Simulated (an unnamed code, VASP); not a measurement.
## Two plane-wave programs on WS2

Contents of POSCAR:

```
WS2
1.0
    3.1829541699      0.0000000000      0.0000000000
   -1.5914770850      2.7565191702      0.0000000000
    0.0000000000      0.0000000000     28.5322178600
W S
3 6
Direct
    0.6666666667      0.3333333333      0.4343616800
    0.6666666667      0.3333333333      0.8855337800
    0.0000000000      0.0000000000      0.6592864300
    0.6666666667      0.3333333333      0.6046252100
    0.0000000000      0.0000000000      0.3797102500
    0.0000000000      0.0000000000      0.8308482800
    0.6666666667      0.3333333333      0.7139522100
    0.0000000000      0.0000000000      0.4890304200
    0.0000000000      0.0000000000      0.9401857300
```

Contents of INCAR.step1:

```
ALGO = Normal
EDIFF = 1E-4
ENCUT = 520
GGA = PE
ISMEAR = -1
LASPH = T
LCHARG = F
LREAL = F
LWAVE = T
NBANDS = 49
NELM = 100
PREC = Accurate
SIGMA = 0.05
```

INCAR.step2

```
ALGO = Normal
EDIFF = 1E-6
ENCUT = 520
ISIF = 2
ISMEAR = -1
ISTART = 1
LASPH = T
LCHARG = F
LMIXTAU = T
LREAL = F
LWAVE = F
METAGGA = R2SCAN
NBANDS = 49
NELM = 100
PREC = Accurate
SIGMA = 0.05
```

File KPOINTS:

```
k-points
0
Gamma
  10 10 1
```

Contents of input.yaml:

```yaml
crystal:
  lattice:
    - [3.1829541699, 0.0, 0.0]
    - [-1.591477085, 2.7565191702, 0.0]
    - [0.0, 0.0, 28.53221786]
  atoms:
    - { symbol: W, position: [0.6666666667, 0.3333333333, 0.43436168] }
    - { symbol: W, position: [0.6666666667, 0.3333333333, 0.88553378] }
    - { symbol: W, position: [0.0, 0.0, 0.65928643] }
    - { symbol: S, position: [0.6666666667, 0.3333333333, 0.60462521] }
    - { symbol: S, position: [0.0, 0.0, 0.37971025] }
    - { symbol: S, position: [0.0, 0.0, 0.83084828] }
    - { symbol: S, position: [0.6666666667, 0.3333333333, 0.71395221] }
    - { symbol: S, position: [0.0, 0.0, 0.48903042] }
    - { symbol: S, position: [0.0, 0.0, 0.94018573] }
hamiltonian:
  xc: r2scan
  pseudopotentials: { kind: paw }
kpoints:
  mp_grid: { grid: [10, 10, 1] }
  band_path:
    path:
      - [[0.0, 0.0, 0.0], [0.5, 0.0, 0.0], [0.3333333333, 0.3333333333, 0.0], [0.0, 0.0, 0.0], [0.0, 0.0, 0.5], [0.5, 0.0, 0.5], [0.3333333333, 0.3333333333, 0.5], [0.0, 0.0, 0.5]]
      - [[0.5, 0.0, 0.5], [0.5, 0.0, 0.0]]
      - [[0.3333333333, 0.3333333333, 0.0], [0.3333333333, 0.3333333333, 0.5]]
    npoints: 10
scf:
  occupations: { method: fermi_dirac, width: 0.05 }
  n_extra_bands: 22
output:
  forces: true
  stress: true
  eigenvalues: true
  fatbands: true
```

Alike in both runs: functional r2SCAN; k mesh 10 × 10 × 1; occupations fermi-dirac, width 0.05 eV; no spin polarisation.

```csv
,VASP,unnamed code
version,VASP 6.6.1,unnamed code
potentials or method,"VASP PAW PBE potentials, release 64 (W_sv, S)",unnamed-code PAW
plane-wave cutoff (eV),520,500
valence electrons in the cell,78,78
task,single point,band structure
```

|  | VASP | unnamed code | unnamed code less VASP |
| --- | --- | --- | --- |
| gap on the k mesh at the Fermi level (eV) | 1.60 | 1.59 | -0.010 |
| least direct gap on the mesh (eV) | 2.24 | 2.24 | -0.004 |
| rms of the force components (eV/Å) | 0.005 | 0.013 | +0.0088 |

VASP's potentials were made for PBE, not for r2SCAN. Atom by atom the forces differ by 0.010 eV/Å (rms over components).

Spin-orbit coupling is off throughout. Noted on the unnamed code's run: the k mesh misses the band edges, so the gap on the mesh is wider than the one along the path.

How long it took:

|  | VASP | unnamed code |
| --- | --- | --- |
| wall time | not given | 104 s |
| run on | 1 core | 4 threads |
| processor | Intel Xeon Platinum 8488C (Sapphire Rapids) | Arm Neoverse V1 |
| launch command | `mpirun -np 1 vasp_std > vasp.out` | `dft run input.yaml --threads 4 --pin off --max-ram 11264MiB --backend cpu --events-out ev --progress --plain --runs-dir out` |

Each time is that of a single run on a shared host, so it is rough. A time includes anything else that the run computed. The unnamed code was a development build.
